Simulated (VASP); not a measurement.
Set up this calculation in VASP 6.6.1, as the native input.

```yaml
Task: single point
Functional: LDA
Potentials_or_basis: VASP PAW LDA potentials, release 64 (Sn_d, O)
Cutoff: 600 eV
k_mesh: 1 × 1 × 1, shifted
Occupations: gaussian, width 0.01 eV
Spin: no spin polarisation
Dipole_correction: no
Further_INCAR_settings: ALGO = Normal; EDIFF = 1e-06; NBANDS = 122
```

The structure of SnO2 lies in POSCAR:

```
SnO2
1.0
    4.8274600320      4.8274600320      0.0000000000
   -4.8274600320      4.8274600320      0.0000000000
    0.0000000000      0.0000000000      6.4759066843
Sn O
8 16
Direct
    0.0000000000      0.5000000000      0.2500000000
    0.5000000000      0.0000000000      0.2500000000
    0.0000000000      0.0000000000      0.0000000000
    0.5000000000      0.5000000000      0.0000000000
    0.0000000000      0.5000000000      0.7500000000
    0.5000000000      0.0000000000      0.7500000000
    0.0000000000      0.0000000000      0.5000000000
    0.5000000000      0.5000000000      0.5000000000
    0.0000000000      0.8065971048      0.2500000000
    0.5000000000      0.3065971048      0.2500000000
    0.0000000000      0.1934028952      0.2500000000
    0.5000000000      0.6934028952      0.2500000000
    0.3065971048      0.0000000000      0.0000000000
    0.8065971048      0.5000000000      0.0000000000
    0.1934028952      0.5000000000      0.0000000000
    0.6934028952      0.0000000000      0.0000000000
    0.0000000000      0.8065971048      0.7500000000
    0.5000000000      0.3065971048      0.7500000000
    0.0000000000      0.1934028952      0.7500000000
    0.5000000000      0.6934028952      0.7500000000
    0.3065971048      0.0000000000      0.5000000000
    0.8065971048      0.5000000000      0.5000000000
    0.1934028952      0.5000000000      0.5000000000
    0.6934028952      0.0000000000      0.5000000000
```

These files were run (other wordings do the same):

INCAR

```
SYSTEM = SnO2
PREC     = Accurate       ! precision mode
ENCUT    = 600            ! plane-wave cutoff, eV
EDIFF    = 1E-6           ! SCF threshold, eV
ISMEAR   = 0              ! smearing method
SIGMA    = 0.01           ! smearing width, eV
LREAL    = .FALSE.        ! projectors in reciprocal space
LASPH    = .TRUE.         ! aspherical terms in the spheres
NELM     = 120            ! most SCF steps
ALGO     = Normal         ! electronic algorithm
ISIF     = 2              ! what is computed and relaxed
LWAVE    = .FALSE.        ! write WAVECAR
LCHARG   = .TRUE.         ! write CHGCAR
LELF     = .TRUE.         ! ELF
LVHAR    = .TRUE.       
NBANDS   = 122            ! bands
GGA_COMPAT= .FALSE.
```

KPOINTS

```
Automatic mesh
0
Gamma
  1 1 1
  0.25 0.25 0.25
```

Potentials or basis: VASP PAW LDA potentials, release 64 (Sn_d, O).

Command:

```bash
$ cat potpaw_LDA.64/Sn_d/POTCAR potpaw_LDA.64/O/POTCAR > POTCAR
$ mpirun -np 1 vasp_std > vasp.out
```

It gave:

The pressure is -10.0 GPa and the largest force is 0.098 eV/Å.

Caveat: the k points lie up to 0.97 Å⁻¹ apart, too coarse for converged energies, forces and pressures.

Run time: 110 s on 1 thread of Intel Xeon 8481C (shared host), peak memory 0.33 GiB.
